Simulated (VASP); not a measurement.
## WC: relaxation of shape and atoms at fixed volume with revPBE+D4

The system is WC.

```
W C
1.0
     2.85680    0.00000    0.00000
    -1.42840    2.47406    0.00000
     0.00000    0.00000    2.79163
W C
1 1
Direct
  0.00000 0.00000 0.00000
  0.66667 0.33333 0.50000
```

```yaml
Program: VASP 6.6.1
Task: relaxation of shape and atoms at fixed volume
Functional: revPBE
Dispersion: D4
Potentials_or_basis: VASP PAW PBE potentials, release 64 (W_sv, C)
Cutoff: 600 eV
k_mesh: 10 × 10 × 8
Occupations: gaussian, width 0.05 eV
Spin: no spin polarisation
Dipole_correction: no
Further_INCAR_settings: ALGO = Normal; EDIFF = 1e-07; IBRION = 2; EDIFFG = -0.01; NSW = 60; ISIF = 4
```

```yaml
Energy_gained_by_relaxing: 0.1 meV/atom
Ionic_steps: 3
Pressure_after_relaxing: 19.1 GPa
Band_gap_on_the_k_mesh: zero (bands 9 and 10 overlap by 1.32 eV)
Dispersion_energy_per_atom: -0.854 eV
```

The path:
```
step  energy change (eV)  largest force (eV/Å)  pressure (GPa)  volume (Å³)
   1              0.0000                0.0000           19.21        19.73
   2              0.0001                0.0000           19.05        19.73
   3             -0.0001                0.0000           19.14        19.73
```

Final structure:
```cif
data_structure
_symmetry_space_group_name_H-M 'P 1'
_symmetry_Int_Tables_number 1
_cell_length_a 2.8551
_cell_length_b 2.8551
_cell_length_c 2.7950
_cell_angle_alpha 90.000
_cell_angle_beta 90.000
_cell_angle_gamma 120.000
_cell_volume 19.73
loop_
_atom_site_label
_atom_site_type_symbol
_atom_site_fract_x
_atom_site_fract_y
_atom_site_fract_z
_atom_site_occupancy
W1 W 0.00000 0.00000 0.00000 1
C1 C 0.66667 0.33333 0.50000 1
```

Levels at points of the mesh, in eV from the Fermi level:
```
           k point  band 7  band 8  band 9  band 10  band 11  band 12
(0.00, 0.00, 0.00)   -3.55   -3.55    0.04     3.45     3.45     5.89
(0.50, 0.00, 0.00)   -3.91   -3.84   -0.50     2.47     4.85     5.25
(0.00, 0.00, 0.50)   -2.15   -2.15   -0.67    -0.67     3.80     4.65
(0.50, 0.00, 0.50)   -4.59   -4.36    0.35     4.77     5.67     7.07
```

Run time: 26 s on 1 thread of Intel Xeon 8481C, on a shared host, peak memory 0.16 GiB.

Caveat: the PAW data sets were made with another functional, which shifts forces and pressure a little; spin-orbit coupling is left out, which moves the levels of the heavy elements.
